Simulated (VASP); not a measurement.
# Bi in VASP: notebook

Runs on Bi. Level: PBE. Tasks: single point.

Program: VASP 6.6.1. These are calculated values, not measurements. Logs are shortened: lines on timing, memory, paths and dates and some standing lists are left out, and cuts for length are marked.

### 1 The cell of the first run

The cell holds a slab with vacuum, 4 atoms: a = 5.118 Å, b = 4.520 Å, c = 29.360 Å, α = 90.00°, β = 90.00°, γ = 90.00°.

### 2 Single point, PBE

The input, INCAR:

```
SYSTEM = Bi
PREC = Accurate
ENCUT = 520
EDIFF = 1E-6
ISMEAR = 0
SIGMA = 0.01
LREAL = .FALSE.
LASPH = .TRUE.
NELM = 100
ALGO = Normal
ISIF = 2
LWAVE = .FALSE.
LCHARG = .TRUE.
LDIPOL = .TRUE.
IDIPOL = 3
DIPOL = 0.5 0.5 0.324
GGA = PE
LELF = .TRUE.
LVHAR = .TRUE.
LVACPOTAV = .TRUE.
NBANDS = 38
```

The input, KPOINTS:

```
Automatic mesh
0
G
  4 4 1
  0 0 0
```

The input, POSCAR:

```
Bi
1.0
    5.1182504689      0.0000000000      0.0000000000
    0.0000000000      4.5196968759      0.0000000000
    0.0000000000      0.0000000000     29.3597916812
Bi
4
Direct
    0.0480844891      0.0000000000      0.3738669590
    0.4519155109      0.5000000000      0.3738669590
    0.5480844891      0.5000000000      0.2732765973
    0.9519155109      0.0000000000      0.2732765973
```

Potentials or basis: VASP PAW PBE potentials, release 64 (Bi_d).

Command:

```sh
$ cat potpaw_PBE.64/Bi_d/POTCAR > POTCAR
$ mpirun -np 1 vasp_std > vasp.out
```

OUTCAR:

```text
SYSTEM = Bi
   PREC = Accurate
   ENCUT = 520
   EDIFF = 1E-6
   ISMEAR = 0
   LREAL = .FALSE.
   LASPH = .TRUE.
   NELM = 100
   ISIF = 2
   GGA = PE

 ion  position               nearest neighbor table
   1  0.048  0.000  0.374-   4 2.99   2 3.06   2 3.06   2 3.80   2 3.80
   2  0.452  0.500  0.374-   3 2.99   1 3.06   1 3.06   1 3.80   1 3.80
   3  0.548  0.500  0.273-   2 2.99   4 3.06   4 3.06   4 3.80   4 3.80
   4  0.952  0.000  0.273-   1 2.99   3 3.06   3 3.06   3 3.80   3 3.80

  LATTYP: Found a simple orthorhombic cell.
 ALAT       =     4.5196968759
 B/A-ratio  =     1.1324322426
 C/A-ratio  =     6.4959647709

  Lattice vectors:

 A1 = (   0.0000000000,  -4.5196968759,   0.0000000000)
 A2 = (   5.1182504689,   0.0000000000,   0.0000000000)
 A3 = (   0.0000000000,   0.0000000000,  29.3597916812)

Analysis of symmetry for initial positions (statically):
=====================================================================
 Subroutine PRICEL returns:
 Original cell was already a primitive cell.

 Routine SETGRP: Setting up the symmetry group for a
 simple orthorhombic supercell.

 Subroutine GETGRP returns: Found  8 space group operations
 (whereof  2 operations were pure point group operations)
 out of a pool of  8 trial point group operations.

The static configuration has the point symmetry C_1h.
 The point group associated with its full space group is D_2h.

Analysis of symmetry for dynamics (positions and initial velocities):
=====================================================================
 Subroutine PRICEL returns:
 Original cell was already a primitive cell.

 Routine SETGRP: Setting up the symmetry group for a
 simple orthorhombic supercell.

 Subroutine GETGRP returns: Found  8 space group operations
 (whereof  2 operations were pure point group operations)
 out of a pool of  8 trial point group operations.

The dynamic configuration has the point symmetry C_1h.
 The point group associated with its full space group is D_2h.

 Subroutine INISYM returns: Found  8 space group operations
 (whereof  2 operations are pure point group operations),
 and found     1 'primitive' translations

----------------------------------------------------------------------------------------

                                     Primitive cell

  volume of cell :     679.1783

  direct lattice vectors                    reciprocal lattice vectors
     5.118250469  0.000000000  0.000000000     0.195379262  0.000000000  0.000000000
     0.000000000  4.519696876  0.000000000     0.000000000  0.221253776  0.000000000
     0.000000000  0.000000000 29.359791681     0.000000000  0.000000000  0.034060187

  length of vectors
     5.118250469  4.519696876 29.359791681     0.195379262  0.221253776  0.034060187

  position of ions in fractional coordinates (direct lattice)
     0.048084489  0.000000000  0.373866959
     0.451915511  0.500000000  0.373866959
     0.548084489  0.500000000  0.273276597
     0.951915511  0.000000000  0.273276597

  ion indices of the primitive-cell ions
   primitive index   ion index
                 1           1
                 2           2
                 3           3
                 4           4

----------------------------------------------------------------------------------------

 KPOINTS: Automatic mesh

Automatic generation of k-mesh.
 Grid dimensions read from file:
 generate k-points for:    4    4    1

 Generating k-lattice:

  Cartesian coordinates                     Fractional coordinates (reciprocal lattice)
     0.048844816  0.000000000  0.000000000     0.250000000  0.000000000  0.000000000
     0.000000000  0.055313444  0.000000000     0.000000000  0.250000000  0.000000000
     0.000000000  0.000000000  0.034060187     0.000000000  0.000000000  1.000000000

  Length of vectors
     0.048844816  0.055313444  0.034060187

  Shift w.r.t. Gamma in fractional coordinates (k-lattice)
     0.000000000  0.000000000  0.000000000

 Subroutine IBZKPT returns following result:
 ===========================================

 Found      9 irreducible k-points:

 Following reciprocal coordinates:
            Coordinates               Weight
  0.000000  0.000000  0.000000      1.000000
  0.250000  0.000000  0.000000      2.000000
  0.500000  0.000000  0.000000      1.000000
  0.000000  0.250000  0.000000      2.000000
  0.250000  0.250000  0.000000      4.000000
  0.500000  0.250000  0.000000      2.000000
  0.000000  0.500000  0.000000      1.000000
  0.250000  0.500000  0.000000      2.000000
  0.500000  0.500000  0.000000      1.000000
   k-points           NKPTS =      9   k-points in BZ     NKDIM =      9   number of bands    NBANDS=     38
   number of dos      NEDOS =    301   number of ions     NIONS =      4
   total plane-waves  NPLWV = 322560
   dimension x,y,z NGX =    40 NGY =   36 NGZ =  224
   dimension x,y,z NGXF=    80 NGYF=   72 NGZF=  448
   ions per type =               4
   NGX,Y,Z   is equivalent  to a cutoff of  12.99, 13.24, 12.68 a.u.
   NGXF,Y,Z  is equivalent  to a cutoff of  25.98, 26.48, 25.37 a.u.
 SYSTEM =  Bi
   PREC   = accura    normal or accurate (medium, high low for compatibility)
   ISTART =      0    job   : 0-new  1-cont  2-samecut
   ICHARG =      2    charge: 1-file 2-atom 10-const
   ISPIN  =      1    spin polarized calculation?
   LNONCOLLINEAR =      F non collinear calculations
   LSORBIT =      F    spin-orbit coupling
   LASPH  =      T    aspherical Exc in radial PAW
   ENCUT  =  520.0 eV  38.22 Ry    6.18 a.u.   9.52  8.40 54.59*2*pi/ulx,y,z
   NELM   =    100;   NELMIN=  2; NELMDL= -5     # of ELM steps
   EDIFF  = 0.1E-05   stopping-criterion for ELM
   LREAL  =      F    real-space projection
   EDIFFG = 0.1E-04   stopping-criterion for IOM
   NSW    =      0    number of steps for IOM
   IBRION =     -1    ionic relax: 0-MD 1-quasi-New 2-CG
   NFREE  =      0    steps in history (QN), initial steepest desc. (CG)
   ISIF   =      2    stress and relaxation
   ISYM   =      2    0-nonsym 1-usesym 2-fastsym
   POTIM  = 0.5000    time-step for ionic-motion
   TEBEG  =    0.0;   TEEND  =   0.0 temperature during run
   PSTRESS=    0.0 pullay stress
   NELECT =      60.0000    total number of electrons
   NUPDOWN=      -1.0000    fix difference up-down
   EMIN   =  10.00;   EMAX   =-10.00  energy-range for DOS
   EFERMI =   0.00;   METHOD = LEGACY
   ISMEAR =     0;   SIGMA  =   0.01  broadening in eV -4-tet -1-fermi 0-gaus
   EFERMI_NEDOS =   21; number of points for ismear=-14 and -15
   IALGO  =     38    algorithm
   IMIX   =      4    mixing-type and parameters
     AMIX     =   0.40;   BMIX     =  1.00
     AMIX_MAG =   1.60;   BMIX_MAG =  1.00
  volume/ion in A,a.u.               =     169.79      1145.83
  Fermi-wavevector in a.u.,A,eV,Ry     =   0.729117  1.377832  7.233018  0.531612
  Thomas-Fermi vector in A             =   1.820759
   LORBIT       =      0    0 simple, 1 ext, 2 COOP (PROOUT), +10 PAW based schemes
   GGA     = PE    functional components
   LHFCALC =     F    Hartree Fock is set to
   AEXX    =    0.0000 exact exchange contribution
   IVDW    =     0    specifies the selected vdW correction
   LEPSILON=     F    determine dielectric tensor
   LRPA    =     F    only Hartree local field effects (RPA)
 non-spin polarized calculation
 Gauss-broadening in eV      SIGMA  =   0.01
  energy-cutoff  :      520.00
  volume of cell :      679.18
 maximum number of plane-waves:     18339
 NGX is ok and might be reduce to    40

 dipolmoment           0.000000      0.000000      0.000003 electrons x Angstroem

 number of electron      60.0000022 magnetization

 dipolmoment           0.000000      0.000000     -0.000001 electrons x Angstroem

 Free energy of the ion-electron system (eV)
  ---------------------------------------------------
  ext. energy  EPLUGINS =         0.00000000
  ---------------------------------------------------
  free energy    TOTEN  =       -15.13080394 eV

  energy without entropy =      -15.13080394  energy(sigma->0) =      -15.13080394

 E-fermi :  -1.8115     XC(G=0):  -2.4110

 val. band max:       -1.8791194107   @ k =   0.0000   0.0000   0.0000
 cond. band min:      -1.3341999777   @ k =   0.0000   0.0000   0.0000
 fundamental gap:      0.5449194330
 Fermi energy:        -1.8115405870

 k-point     1 :       0.0000    0.0000    0.0000
  band No.  band energies     occupation
      1     -24.5428      2.00000
      2     -24.5416      2.00000
      3     -24.5325      2.00000
      4     -24.4158      2.00000
      5     -24.4054      2.00000
      6     -24.4047      2.00000
[... 30 lines left out ...]
     37       2.1735      0.00000
     38       2.5791      0.00000

 k-point     2 :       0.2500    0.0000    0.0000
  band No.  band energies     occupation
      1     -24.5272      2.00000
      2     -24.5223      2.00000
      3     -24.5156      2.00000
      4     -24.4382      2.00000
      5     -24.4054      2.00000
      6     -24.4001      2.00000
[... 30 lines left out ...]
     37       1.9717      0.00000
     38       2.3873      0.00000

 k-point     3 :       0.5000    0.0000    0.0000
  band No.  band energies     occupation
      1     -24.4985      2.00000
      2     -24.4985      2.00000
      3     -24.4868      2.00000
      4     -24.4868      2.00000
      5     -24.3978      2.00000
      6     -24.3978      2.00000
[... 30 lines left out ...]
     37       2.9763      0.00000
     38       2.9763      0.00000

 k-point     4 :       0.0000    0.2500    0.0000
  band No.  band energies     occupation
      1     -24.5321      2.00000
      2     -24.5167      2.00000
      3     -24.4992      2.00000
      4     -24.4095      2.00000
      5     -24.3862      2.00000
      6     -24.3812      2.00000
[... 30 lines left out ...]
     37       2.0758      0.00000
     38       2.4679      0.00000

 k-point     5 :       0.2500    0.2500    0.0000
  band No.  band energies     occupation
      1     -24.5365      2.00000
      2     -24.5126      2.00000
      3     -24.4716      2.00000
      4     -24.4295      2.00000
      5     -24.3906      2.00000
      6     -24.3821      2.00000
[... 30 lines left out ...]
     37       2.6430      0.00000
     38       2.7741      0.00000

 k-point     6 :       0.5000    0.2500    0.0000
  band No.  band energies     occupation
      1     -24.5222      2.00000
      2     -24.5222      2.00000
      3     -24.4467      2.00000
      4     -24.4467      2.00000
      5     -24.3912      2.00000
      6     -24.3912      2.00000
[... 30 lines left out ...]
     37       2.9517      0.00000
     38       2.9517      0.00000

 k-point     7 :       0.0000    0.5000    0.0000
  band No.  band energies     occupation
      1     -24.5124      2.00000
      2     -24.5124      2.00000
      3     -24.3947      2.00000
      4     -24.3947      2.00000
      5     -24.3794      2.00000
      6     -24.3794      2.00000
[... 30 lines left out ...]
     37       3.2785      0.00000
     38       3.2785      0.00000

 k-point     8 :       0.2500    0.5000    0.0000
  band No.  band energies     occupation
      1     -24.5218      2.00000
      2     -24.5218      2.00000
      3     -24.4147      2.00000
      4     -24.4147      2.00000
      5     -24.3787      2.00000
      6     -24.3787      2.00000
[... 30 lines left out ...]
     37       2.9244      0.00000
     38       2.9244      0.00000

 k-point     9 :       0.5000    0.5000    0.0000
  band No.  band energies     occupation
      1     -24.5303      2.00000
      2     -24.5303      2.00000
      3     -24.4273      2.00000
      4     -24.4273      2.00000
      5     -24.3775      2.00000
      6     -24.3775      2.00000
[... 30 lines left out ...]
     37       3.8152      0.00000
     38       3.8152      0.00000

------------------------ aborting loop because EDIFF is reached ----------------------------------------

  FORCE on cell =-STRESS in cart. coord.  units (eV):
  Direction    XX          YY          ZZ          XY          YZ          ZX
  --------------------------------------------------------------------------------------
  -------------------------------------------------------------------------------------
  Total        0.1506678      1.3095240      0.5144736     -0.0000000      0.0000000      0.0000000
  in kB        0.3554243      3.0891588      1.2136400     -0.0000000      0.0000000      0.0000000
  external PRESSURE =       1.5527410 kB  Pullay stress =       0.0000000 kB

 VOLUME and BASIS-vectors are now :
 -----------------------------------------------------------------------------
  energy-cutoff  :      520.00
  volume of cell :      679.18
      direct lattice vectors                 reciprocal lattice vectors
     5.118250469  0.000000000  0.000000000     0.195379262  0.000000000  0.000000000
     0.000000000  4.519696876  0.000000000     0.000000000  0.221253776  0.000000000
     0.000000000  0.000000000 29.359791681     0.000000000  0.000000000  0.034060187

 POSITION                                       TOTAL-FORCE (eV/Angst)
 -----------------------------------------------------------------------------------
      0.24611      0.00000     10.97666        -0.135491     -0.000000      0.098180
      2.31302      2.25985     10.97666         0.135491      0.000000      0.098180
      2.80523      2.25985      8.02334        -0.135491     -0.000000     -0.098180
      4.87214      0.00000      8.02334         0.135491      0.000000     -0.098180
 -----------------------------------------------------------------------------------
    total drift:                                0.000000      0.000000     -0.000093

  FREE ENERGIE OF THE ION-ELECTRON SYSTEM (eV)
  ---------------------------------------------------
  free  energy   TOTEN  =       -15.1308039388 eV

  energy  without entropy=      -15.1308039388  energy(sigma->0) =      -15.13080394

 vacuum level on the upper side and lower side of the slab         2.098         2.098
```

Run time: 4 min. Hardware: 1 thread of Intel Xeon 6975P-C (Granite Rapids), shared host; peak memory 0.68 GiB.

What came out:

```
Free energy   : -15.1308 eV
Largest force : 0.167 eV/Å
```

Forces in eV/Å, atoms in the order of the input:
```
Bi  -0.135  0.000  0.098
Bi   0.135  0.000  0.098
Bi  -0.135  0.000 -0.098
Bi   0.135  0.000 -0.098
```

Levels at points of the mesh, in eV from the Fermi level:
```csv
k point,band 27,band 28,band 29,band 30,band 31,band 32,band 33,band 34
"(0.00, 0.00, 0.00)",-2.22,-1.38,-0.97,-0.07,0.48,2.33,2.45,2.93
"(0.50, 0.00, 0.00)",-1.00,-1.00,-0.62,-0.62,0.87,0.87,1.83,1.83
"(0.00, 0.50, 0.00)",-1.51,-1.51,-1.35,-1.35,0.78,0.78,1.16,1.16
"(0.50, 0.50, 0.00)",-2.88,-2.88,-1.44,-1.44,2.23,2.23,4.27,4.27
```

Caveat: spin-orbit coupling is left out, which moves the levels of the heavy elements.

(Part 1 of 2 ends here.)
